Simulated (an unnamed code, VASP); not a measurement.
# LiBH3: VASP beside the unnamed code

File INCAR:

```
PREC = Accurate
ENCUT = 600
EDIFF = 1E-7
ISMEAR = 0
SIGMA = 0.1
LREAL = F
LASPH = T
NELM = 100
ALGO = Normal
ISIF = 3
LWAVE = F
LCHARG = F
GGA = PE
IBRION = 2
NSW = 100
EDIFFG = -0.01
```

The input KPOINTS:

```
Automatic mesh
0
Gamma
  12 12 12
```

Contents of POSCAR:

```
LiBH3
1.0
    3.0884245581      0.0000000000      0.0000000000
    0.0000000000      3.0884245581      0.0000000000
    0.0000000000      0.0000000000      3.0884245581
Li B H
1 1 3
Direct
    0.5000000000      0.5000000000      0.5000000000
    0.0000000000      0.0000000000      0.0000000000
    0.0000000000      0.5000000000      0.0000000000
    0.5000000000      0.0000000000      0.0000000000
    0.0000000000      0.0000000000      0.5000000000
```

Input for the unnamed code:

```yaml
crystal:
  lattice:
    - [3.0884245581, 0.0, 0.0]
    - [0.0, 3.0884245581, 0.0]
    - [0.0, 0.0, 3.0884245581]
  atoms:
    - { symbol: Li, position: [0.5, 0.5, 0.5] }
    - { symbol: B, position: [0.0, 0.0, 0.0] }
    - { symbol: H, position: [0.0, 0.5, 0.0] }
    - { symbol: H, position: [0.5, 0.0, 0.0] }
    - { symbol: H, position: [0.0, 0.0, 0.5] }
basis:
  ecutwfc: 420
kpoints:
  mp_grid: { grid: [12, 12, 12] }
hamiltonian:
  xc: pbe
scf:
  occupations: { method: gaussian, width: 0.1 }
output:
  forces: true
  stress: true
  eigenvalues: true
  write_density: true
  write_potential: true
  elf: true
  volumetric_format: npy
relax:
  adjacent_minimum: "off"
  f_tol: 0.01
  max_steps: 80
  cell: { stress_tol: 0.05 }
```

Alike in both runs: task relaxation of cell and atoms; functional PBE; k mesh 12 × 12 × 12; occupations gaussian, width 0.1 eV; no spin polarisation.

|  | VASP | unnamed code |
| --- | --- | --- |
| version | VASP 6.6.1 | unnamed code |
| potentials or method | VASP PAW PBE potentials, release 64 (Li_sv, B, H) | scalar-relativistic, plane waves, PAW |
| plane-wave cutoff (eV) | 600 | 420 |
| valence electrons in the cell | 9 | 9 |

|  | VASP | unnamed code | unnamed code less VASP |
| --- | --- | --- | --- |
| gap on the k mesh at the Fermi level, each at its own relaxed structure (eV) | none | none | - |
| relaxed volume (Å³/atom) | 5.88 | 5.88 | +0.003 |
| relaxed length of the cell vector where the two differ most in proportion (Å) | 3.086 | 3.087 | +0.0006 |

A gap of «none» marks a metal or a gap that the smearing closes.

Noted on VASP's run: the cutoff is under 1.25 times that of the potentials, so the pressure is a little rough.

Run times:

|  | VASP | unnamed code |
| --- | --- | --- |
| wall time | not given | 6.1 s |
| run on | 1 core | 1 thread |
| processor | Intel Xeon Platinum 8488C (Sapphire Rapids) | Intel Xeon at 2.7 GHz |
| launch command | `mpirun -np 1 vasp_std > vasp.out` | `dft run input.yaml --threads 1 --pin off --max-ram 2560MiB --backend cpu --events-out ev --progress --plain --runs-dir out` |

Each time is that of a single run on a host shared with other jobs, which can slow it. The unnamed code's time covers its whole relaxation, of 3 steps. The unnamed code was a development build.
